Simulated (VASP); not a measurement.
OCH4, 6 atoms in the cell. The cell holds a molecule in a box, 6 atoms: a = 12.772 Å, b = 13.272 Å, c = 13.772 Å, α = 90.00°, β = 90.00°, γ = 90.00°. 

```yaml
Program: VASP 6.6.1
Task: single point
Functional: PBE
Dispersion: D3(BJ)
Potentials_or_basis: VASP PAW PBE potentials, release 64 (O, C, H)
Cutoff: 520 eV
k_mesh: 1 × 1 × 1
Occupations: gaussian, width 0.005 eV
Spin: no spin polarisation
Dipole_correction: no
Further_INCAR_settings: ALGO = Normal; EDIFF = 1e-06; NBANDS = 16; NELMDL = -8
```

Potentials or basis: VASP PAW PBE potentials, release 64 (O, C, H).

Run with:

```bash
$ cat potpaw_PBE.64/O/POTCAR potpaw_PBE.64/C/POTCAR potpaw_PBE.64/H/POTCAR > POTCAR
$ mpirun -np 1 vasp_gam > vasp.out
```

Hardware: 1 thread of Intel Xeon 8481C (shared host).

Q: Estimate the wall time of this run.

A: It took 3.6 min on 1 thread of Intel Xeon 8481C (shared host), peak memory 1.6 GiB. Counts: scf iterations 27, k points 1.
